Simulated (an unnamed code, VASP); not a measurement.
## LiF in VASP and in the unnamed code

Contents of INCAR:

```
SYSTEM = LiF
ALGO = Normal
EDIFF = 1E-6
EDIFFG = -0.04
ENCUT = 600
GGA = PE
IBRION = 2
ISIF = 3
ISMEAR = 0
LASPH = .TRUE.
LCHARG = .FALSE.
LREAL = .FALSE.
LWAVE = .FALSE.
NELM = 100
NSW = 90
PREC = Accurate
SIGMA = 0.1
```

Contents of KPOINTS:

```
k-points
0
G
  6 6 4
  0 0 0
```

POSCAR

```
LiF
1.0
    2.8430436600      0.0000000000      0.0000000000
   -1.4215218300      2.4621480400      0.0000000000
    0.0000000000      0.0000000000      6.2263572400
Li F
3 3
Direct
    0.0000000000      0.5000000000      0.1666666700
    0.5000000000      0.5000000000      0.8333333300
    0.5000000000      0.0000000000      0.5000000000
    0.5000000000      0.5000000000      0.3333333300
    0.5000000000      0.0000000000      0.0000000000
    0.0000000000      0.5000000000      0.6666666700
```

Input for the unnamed code:

```yaml
crystal:
  lattice:
    - [2.84304366, 0.0, 0.0]
    - [-1.42152183, 2.46214804, 0.0]
    - [0.0, 0.0, 6.22635724]
  atoms:
    - { symbol: Li, position: [0.0, 0.5, 0.16666667] }
    - { symbol: Li, position: [0.5, 0.5, 0.83333333] }
    - { symbol: Li, position: [0.5, 0.0, 0.5] }
    - { symbol: F, position: [0.5, 0.5, 0.33333333] }
    - { symbol: F, position: [0.5, 0.0, 0.0] }
    - { symbol: F, position: [0.0, 0.5, 0.66666667] }
basis:
  ecutwfc: 420
kpoints:
  mp_grid: { grid: [6, 6, 4] }
hamiltonian:
  xc: pbe
scf:
  occupations: { method: gaussian, width: 0.1 }
  lower_state_search: "off"
output:
  forces: true
  stress: true
  eigenvalues: true
relax:
  adjacent_minimum: "off"
  f_tol: 0.04
  max_steps: 70
  cell: { stress_tol: 0.4 }
```

Alike in both runs: task relaxation of cell and atoms; functional PBE; k mesh 6 × 6 × 4; occupations gaussian, width 0.1 eV; no spin polarisation.

|  | VASP | unnamed code |
| --- | --- | --- |
| version | VASP 6.6.1 | unnamed code |
| potentials or method | VASP PAW PBE potentials, release 64 (Li_sv, F), cutoff 600 eV | scalar-relativistic, plane waves, PAW |
| valence electrons in the cell | 30 | 30 |

|  | VASP | unnamed code | unnamed code less VASP |
| --- | --- | --- | --- |
| gap on the k mesh at the Fermi level, each at its own relaxed structure (eV) | 7.89 | 7.81 | -0.084 |
| relaxed volume (Å³/atom) | 9.24 | 9.33 | +0.098 |
| relaxed length of the cell vector where the two differ most in proportion (Å) | 7.267 | 7.349 | +0.0819 |

The k mesh is coarse, so the values compare programs but aren't converged. Noted on VASP's run: the cutoff is under 1.25 times that of the potentials, so the pressure is a little rough; the volume moved by over 15 %.

How long it took:

- unnamed code: 20 s of wall time on 1 thread of an Arm Neoverse V2, started by `dft run input.yaml --threads 1 --pin off --max-ram 2560MiB --backend cpu --events-out ev --progress --plain --runs-dir out`.

Each run was timed once on a shared host, so it is rough. The unnamed code's time covers its whole relaxation, of 11 steps. The unnamed code was a development build. These times show the scale of the cost.
